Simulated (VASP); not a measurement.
# SiMo6 in VASP: further runs, part 2 of 2

VASP 6.6.1.

## Step 4: Single point, PBE

INCAR

```
SYSTEM = SiMo6
ALGO = Normal ; EDIFF = 1E-6
ENCUT = 400 ; GGA = PE
GGA_COMPAT = .FALSE. ; ISIF = 2
ISMEAR = -1 ; LASPH = .TRUE.
LCHARG = .TRUE. ; LELF = .TRUE.
LREAL = .FALSE. ; LVHAR = .TRUE.
LWAVE = .FALSE. ; NBANDS = 53
NELM = 120 ; PREC = Accurate
SIGMA = 0.05
```

KPOINTS

```
k-points
0
G
  3 3 3
  0 0 0
```

POSCAR

```
SiMo6
1.0
    4.8456390000      0.0000000000      0.0000000000
    0.0000000000      4.8456390000      0.0000000000
    0.0000000000      0.0000000000      4.8456390000
Si Mo
1 6
Direct
   -0.3353757884     -0.3300132346     -0.3324640981
    0.1649437773     -0.0772767018      0.6682136247
    0.4120880652      0.6704799924      0.1680880478
    0.6651190896      0.1705391178      0.4149983109
    0.6653021407      0.1703057120     -0.0797277717
    0.1651769767      0.4174497935      0.6680301607
   -0.0826384301      0.6706649010      0.1678550548
```

Potentials or basis: VASP PAW PBE potentials, release 64 (Si, Mo_sv).

The run is started by

```console
$ cat potpaw_PBE.64/Si/POTCAR potpaw_PBE.64/Mo_sv/POTCAR > POTCAR
$ mpirun -np 1 vasp_std > vasp.out
```

OUTCAR:

```text
SYSTEM = SiMo6
   EDIFF = 1E-6
   ENCUT = 400
   GGA = PE
   ISIF = 2
   ISMEAR = -1
   LASPH = .TRUE.
   LREAL = .FALSE.
   NELM = 120
   PREC = Accurate

 ion  position               nearest neighbor table
   1  0.665  0.670  0.668-   6 2.71   3 2.71   4 2.71   2 2.71   5 2.71   7 2.71   5 2.72   2 2.72
                             7 2.72   3 2.72   4 2.72   6 2.72
   2  0.165  0.923  0.668-   6 2.40   6 2.45   1 2.71   1 2.72   7 2.97   5 2.97   3 2.97   3 2.97
                             5 2.97   7 2.97   4 2.97   4 2.97
   3  0.412  0.670  0.168-   7 2.40   7 2.45   1 2.71   1 2.72   2 2.97   2 2.97   4 2.97   6 2.97
                             6 2.97   4 2.97   5 2.97   5 2.97
   4  0.665  0.171  0.415-   5 2.40   5 2.45   1 2.71   1 2.72   7 2.97   7 2.97   3 2.97   6 2.97
                             6 2.97   3 2.97   2 2.97   2 2.97
   5  0.665  0.170  0.920-   4 2.40   4 2.45   1 2.71   1 2.72   7 2.97   2 2.97   6 2.97   6 2.97
                             2 2.97   7 2.97   3 2.97   3 2.97
   6  0.165  0.417  0.668-   2 2.40   2 2.45   1 2.71   1 2.72   5 2.97   5 2.97   3 2.97   4 2.97
                             3 2.97   4 2.97   7 2.97   7 2.97
   7  0.917  0.671  0.168-   3 2.40   3 2.45   1 2.71   1 2.72   2 2.97   5 2.97   4 2.97   4 2.97
                             2 2.97   5 2.97   6 2.97   6 2.97

  LATTYP: Found a simple cubic cell.
 ALAT       =     4.8456390000

  Lattice vectors:

 A1 = (   4.8456390000,   0.0000000000,   0.0000000000)
 A2 = (   0.0000000000,   4.8456390000,   0.0000000000)
 A3 = (   0.0000000000,   0.0000000000,   4.8456390000)

Analysis of symmetry for initial positions (statically):
=====================================================================
 Subroutine PRICEL returns:
 Original cell was already a primitive cell.

 Routine SETGRP: Setting up the symmetry group for a
 simple cubic supercell.

 Subroutine GETGRP returns: Found  3 space group operations
 (whereof  1 operations were pure point group operations)
 out of a pool of 48 trial point group operations.

The static configuration has the point symmetry C_1 .
 The point group associated with its full space group is C_3 .

Analysis of symmetry for dynamics (positions and initial velocities):
=====================================================================
 Subroutine PRICEL returns:
 Original cell was already a primitive cell.

 Routine SETGRP: Setting up the symmetry group for a
 simple cubic supercell.

 Subroutine GETGRP returns: Found  3 space group operations
 (whereof  1 operations were pure point group operations)
 out of a pool of 48 trial point group operations.

The dynamic configuration has the point symmetry C_1 .
 The point group associated with its full space group is C_3 .

 Subroutine INISYM returns: Found  3 space group operations
 (whereof  1 operations are pure point group operations),
 and found     1 'primitive' translations

----------------------------------------------------------------------------------------

                                     Primitive cell

  volume of cell :     113.7767

  direct lattice vectors                    reciprocal lattice vectors
     4.845639000  0.000000000  0.000000000     0.206371131  0.000000000  0.000000000
     0.000000000  4.845639000  0.000000000     0.000000000  0.206371131  0.000000000
     0.000000000  0.000000000  4.845639000     0.000000000  0.000000000  0.206371131
[... 52 lines left out ...]
  0.333333  0.000000  0.000000      6.000000
  0.333333  0.333333  0.000000      6.000000
 -0.333333  0.333333  0.000000      6.000000
  0.333333  0.333333  0.333333      2.000000
 -0.333333  0.333333  0.333333      6.000000
   k-points           NKPTS =      6   k-points in BZ     NKDIM =      6   number of bands    NBANDS=     53
   number of dos      NEDOS =    301   number of ions     NIONS =      7
   total plane-waves  NPLWV =  32768
   dimension x,y,z NGX =    32 NGY =   32 NGZ =   32
   dimension x,y,z NGXF=    64 NGYF=   64 NGZF=   64
   ions per type =               1   6
   NGX,Y,Z   is equivalent  to a cutoff of  10.98, 10.98, 10.98 a.u.
   NGXF,Y,Z  is equivalent  to a cutoff of  21.96, 21.96, 21.96 a.u.
 SYSTEM =  SiMo6
   PREC   = accura    normal or accurate (medium, high low for compatibility)
   ISTART =      0    job   : 0-new  1-cont  2-samecut
   ICHARG =      2    charge: 1-file 2-atom 10-const
   ISPIN  =      1    spin polarized calculation?
   LNONCOLLINEAR =      F non collinear calculations
   LSORBIT =      F    spin-orbit coupling
   LASPH  =      T    aspherical Exc in radial PAW
   ENCUT  =  400.0 eV  29.40 Ry    5.42 a.u.   7.90  7.90  7.90*2*pi/ulx,y,z
   NELM   =    120;   NELMIN=  2; NELMDL= -5     # of ELM steps
   EDIFF  = 0.1E-05   stopping-criterion for ELM
   LREAL  =      F    real-space projection
   EDIFFG = 0.1E-04   stopping-criterion for IOM
   NSW    =      0    number of steps for IOM
   IBRION =     -1    ionic relax: 0-MD 1-quasi-New 2-CG
   NFREE  =      0    steps in history (QN), initial steepest desc. (CG)
   ISIF   =      2    stress and relaxation
   ISYM   =      2    0-nonsym 1-usesym 2-fastsym
   POTIM  = 0.5000    time-step for ionic-motion
   TEBEG  =    0.0;   TEEND  =   0.0 temperature during run
   PSTRESS=    0.0 pullay stress
   NELECT =      88.0000    total number of electrons
   NUPDOWN=      -1.0000    fix difference up-down
   EMIN   =  10.00;   EMAX   =-10.00  energy-range for DOS
   EFERMI =   0.00;   METHOD = LEGACY
   ISMEAR =    -1;   SIGMA  =   0.05  broadening in eV -4-tet -1-fermi 0-gaus
   EFERMI_NEDOS =   21; number of points for ismear=-14 and -15
   IALGO  =     38    algorithm
   IMIX   =      4    mixing-type and parameters
     AMIX     =   0.40;   BMIX     =  1.00
     AMIX_MAG =   1.60;   BMIX_MAG =  1.00
  volume/ion in A,a.u.               =      16.25       109.69
  Fermi-wavevector in a.u.,A,eV,Ry     =   1.502743  2.839772 30.725166  2.258236
  Thomas-Fermi vector in A             =   2.613944
   LORBIT       =      0    0 simple, 1 ext, 2 COOP (PROOUT), +10 PAW based schemes
   GGA     = PE    functional components
   LHFCALC =     F    Hartree Fock is set to
   AEXX    =    0.0000 exact exchange contribution
   IVDW    =     0    specifies the selected vdW correction
   LEPSILON=     F    determine dielectric tensor
   LRPA    =     F    only Hartree local field effects (RPA)
 non-spin polarized calculation
  energy-cutoff  :      400.00
  volume of cell :      113.78
 maximum number of plane-waves:      2103
   NGX = 15   NGY = 15   NGZ = 15

 number of electron      87.9999996 magnetization

 Free energy of the ion-electron system (eV)
  ---------------------------------------------------
  ext. energy  EPLUGINS =         0.00000000
  ---------------------------------------------------
  free energy    TOTEN  =       -69.88069897 eV

  energy without entropy =      -69.84897798  energy(sigma->0) =      -69.86483847

 E-fermi :  10.8836     XC(G=0): -12.6853

 val. band max:       10.6740644571   @ k =   0.3333   0.3333   0.3333
 cond. band min:      10.9692850004   @ k =   0.3333   0.3333   0.0000
 fundamental gap:      0.2952205433
 Fermi energy:        10.8836027787

 k-point     1 :       0.0000    0.0000    0.0000
  band No.  band energies     occupation
      1     -49.8691      2.00000
      2     -49.7421      2.00000
      3     -49.7421      2.00000
      4     -49.3797      2.00000
      5     -49.3795      2.00000
      6     -49.3794      2.00000
[... 325 lines left out ...]
     52      13.2118      0.00000
     53      13.4236      0.00000

------------------------ aborting loop because EDIFF is reached ----------------------------------------

  FORCE on cell =-STRESS in cart. coord.  units (eV):
  Direction    XX          YY          ZZ          XY          YZ          ZX
  --------------------------------------------------------------------------------------
  -------------------------------------------------------------------------------------
  Total       -0.2304333     -0.2304333     -0.2304333     -0.0025391     -0.0025391     -0.0025391
  in kB       -3.2449099     -3.2449099     -3.2449099     -0.0357557     -0.0357557     -0.0357557
  external PRESSURE =      -3.2449099 kB  Pullay stress =       0.0000000 kB

 VOLUME and BASIS-vectors are now :
 -----------------------------------------------------------------------------
  energy-cutoff  :      400.00
  volume of cell :      113.78
      direct lattice vectors                 reciprocal lattice vectors
     4.845639000  0.000000000  0.000000000     0.206371131  0.000000000  0.000000000
     0.000000000  4.845639000  0.000000000     0.000000000  0.206371131  0.000000000
     0.000000000  0.000000000  4.845639000     0.000000000  0.000000000  0.206371131

 POSITION                                       TOTAL-FORCE (eV/Angst)
 -----------------------------------------------------------------------------------
      3.22053      3.24651      3.23464         0.019291      0.019291      0.019291
      0.79926      4.47118      3.23792         0.002666     -0.024774     -0.015968
      1.99683      3.24890      0.81449         0.042022     -0.002262     -0.020975
      3.22293      0.82637      2.01093        -0.002262     -0.020975      0.042022
      3.22381      0.82524      4.45931        -0.015968      0.002666     -0.024774
      0.80039      2.02281      3.23703        -0.020975      0.042022     -0.002262
      4.44520      3.24980      0.81336        -0.024774     -0.015968      0.002666
 -----------------------------------------------------------------------------------
    total drift:                               -0.022484      0.013003      0.013013

  FREE ENERGIE OF THE ION-ELECTRON SYSTEM (eV)
  ---------------------------------------------------
  free  energy   TOTEN  =       -69.8806989654 eV

  energy  without entropy=      -69.8489779778  energy(sigma->0) =      -69.86483847
```

Wall time 29 s (1 thread of Intel Xeon (Emerald Rapids), shared host); peak memory 0.17 GiB.

What came out:

* Free energy: -69.8807 eV
* Pressure: -0.3 GPa
* Largest force: 0.047 eV/Å
* Band gap on the k mesh: zero (bands 44 and 45 overlap by 0.34 eV)

Forces in eV/Å, atoms in the order of the input:
```
Si   0.019  0.019  0.019
Mo   0.003 -0.025 -0.016
Mo   0.042 -0.002 -0.021
Mo  -0.002 -0.021  0.042
Mo  -0.016  0.003 -0.025
Mo  -0.021  0.042 -0.002
Mo  -0.025 -0.016  0.003
```

Levels at points of the mesh, in eV from the Fermi level:
| k point | band 40 | band 41 | band 42 | band 43 | band 44 | band 45 | band 46 | band 47 |
| --- | --- | --- | --- | --- | --- | --- | --- | --- |
| (0.00, 0.00, 0.00) | -0.86 | -0.86 | -0.78 | -0.78 | -0.78 | 2.06 | 2.06 | 2.06 |

Caveat: the k points lie up to 0.43 Å⁻¹ apart.

## Step 5: Overview

| cell | gap on the mesh (eV) | pressure (GPa) | largest force (eV/Å) |
| --- | --- | --- | --- |
| as given, atomic positions A | none | -0.3 | 0.02 |
| as given, atomic positions B | none | -0.3 | 0.03 |
| as given, atomic positions C | none | -0.3 | 0.05 |

Alike in all rows: task single point; level PBE; potentials or basis VASP PAW PBE potentials, release 64 (Si, Mo_sv); no spin polarisation; k mesh 3 × 3 × 3; cutoff (eV) 400; smearing fermi-dirac 0.05 eV.

Caveats: all runs use coarse meshes.

Absolute energies hang on the potentials; compare differences alone.

The gap in the log of VASP goes by the Fermi energy; the results here count the filled bands.